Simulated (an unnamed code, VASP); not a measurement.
## TaCuN2: VASP beside the unnamed code

```xyz
4
Lattice="1.5680 0.9053 5.8708 -1.5680 0.9053 5.8708 0.0000 -1.8106 5.8708" Properties=species:S:1:pos:R:3 pbc="T T T"
Ta    0.0000    0.0000    8.8062
Cu    0.0000    0.0000    0.0000
N     0.0000    0.0000    2.0959
N     0.0000    0.0000   15.5165
```

Change from the starting cell: zz strain of +1 %.

Alike in both runs: task single point; functional PBEsol; k mesh 12 × 12 × 12; occupations fermi-dirac, width 0.05 eV; no spin polarisation.

```csv
,VASP,unnamed code
version,VASP 6.6.1,unnamed code
potentials or method,"VASP PAW PBE potentials, release 64 (Ta_pv, Cu, N), cutoff 520 eV","all-electron LAPW, scalar-relativistic"
```

|  | VASP | unnamed code | unnamed code less VASP |
| --- | --- | --- | --- |
| pressure (GPa) | 16.8 | 15.4 | -1.42 |
| traceless stress, the component that is largest in VASP (GPa) | -15.32 | -15.05 | +0.268 |
| rms of the force components (eV/Å) | 2.591 | 2.544 | -0.0467 |

VASP's potentials were made for PBE, not for PBEsol. Atom by atom the forces differ by 0.047 eV/Å (rms over components). The unnamed code ran all-electron here, and VASP with PAW potentials.

Spin-orbit coupling is off throughout.

How long it took:

- unnamed code: 5.2 min of wall time on 1 thread of an Arm Neoverse V1, started by `dft run input.yaml --threads 1 --pin off --max-ram 4096MiB --backend cpu --events-out ev --progress --plain --runs-dir out`.

Each time is that of a single run on a host shared with other jobs, which can slow it. A time includes anything else that the run computed. The unnamed code was a development build.
